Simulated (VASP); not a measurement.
Runs of VASP 6.6.1 on Ir. The structure is that of space group P6_3/mmc (No. 194), or close to it. The cells are those of the table. This isn't the form of Ir at room conditions, which is fcc.

```csv
cell,gap on the mesh (eV),pressure (GPa)
"a = 2.751, b = 2.751, c = 4.462 Å, angles 90.0, 90.0, 120.0°, 2 atoms",none,-11.8
"a = 2.806, b = 2.806, c = 4.289 Å, angles 90.0, 90.0, 120.0°, 2 atoms",none,(a)
"a = 2.733, b = 2.733, c = 4.522 Å, angles 90.0, 90.0, 120.0°, 2 atoms",none,-11.7
"a = 2.715, b = 2.715, c = 4.584 Å, angles 90.0, 90.0, 120.0°, 2 atoms",none,-11.3
```

Alike in all rows: task single point; level PBEsol; potentials or basis VASP PAW PBE potentials, release 64 (Ir); no spin polarisation; k mesh 14 × 14 × 8; cutoff (eV) 500; smearing methfessel-paxton 0.1 eV.

Q: Fill in the values left out.

A: (a) -10.0.

Caveats: the PAW data sets were made with another functional, which shifts forces and pressure a little; spin-orbit coupling is left out, which moves the levels of the heavy elements; the cell stands under tension (at least some runs); the stress differs along the axes, from -16 to 2 GPa (at least some runs); the stress differs along the axes, from -16 to -9 GPa (at least some runs); the stress differs along the axes, from -21 to -7 GPa (at least some runs).

A k mesh can miss the band edges, and the runs leave out spin-orbit coupling on Ir.

A gap of «none» marks levels without a gap at the run's occupations.

Cost: 4 timed runs behind this (PBEsol single point; inputs of 2 atoms) took 18 to 84 s of wall time each, on one MPI rank of Intel Xeon (Emerald Rapids) or Intel Xeon 8481C. Launch command: `mpirun -np 1 vasp_std > vasp.out`. The hosts were shared with other jobs, which can slow a run.
